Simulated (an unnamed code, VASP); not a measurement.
**SiC in VASP and in the unnamed code**

```
Si C
1.0
     4.37973    0.00000    0.00000
     0.00000   -4.37973    0.00000
     0.00000    0.00000   -4.37973
Si C
4 4
Direct
  0.01510 0.00161 0.01196
  0.49415 0.51381 0.97982
  0.49815 0.98995 0.49237
  0.01237 0.48506 0.50690
  0.73520 0.75703 0.74499
  0.23786 0.26744 0.77492
  0.28210 0.74487 0.22156
  0.72507 0.24023 0.26747
```

Change from the starting cell: all atoms moved at random (sigma 0.06 Å a component).

Alike in both runs: task single point; functional PBE; k mesh 6 × 6 × 6; occupations gaussian, width 0.05 eV; no spin polarisation.

|  | VASP | unnamed code |
| --- | --- | --- |
| version | VASP 6.6.1 | unnamed code |
| potentials or method | VASP PAW PBE potentials, release 64 (Si, C) | scalar-relativistic, plane waves, PAW |
| plane-wave cutoff (eV) | 600 | 420 |
| valence electrons in the cell | 32 | 32 |

The unnamed code gave:

| Item | Value |
| --- | --- |
| gap on the k mesh at the Fermi level (eV) | 0.80 |
| least direct gap on the mesh (eV) | 0.80 |
| pressure (GPa) | 4.9 |
| traceless stress, the component that is largest in VASP (GPa) | -1.79 |
| rms of the force components (eV/Å) | 1.872 |

Q: Which values does VASP return?

A: gap on the k mesh at the Fermi level (eV): 0.80; least direct gap on the mesh (eV): 0.80; pressure (GPa): 4.7; traceless stress, the component that is largest in VASP (GPa): -1.79; rms of the force components (eV/Å): 1.871.

Atom by atom the forces differ by 0.004 eV/Å (rms over components).

How long it took:

- unnamed code: 22 s of wall time on 2 threads of an Intel Xeon at 2.5 GHz (Skylake/Cascade Lake), started by `dft run input.yaml --threads 2 --pin off --max-ram 5120MiB --backend cpu --events-out ev --progress --plain --runs-dir out`.

Each time is that of a single run on a host shared with other jobs, which can slow it. A time includes anything else that the run computed. The unnamed code was a development build.
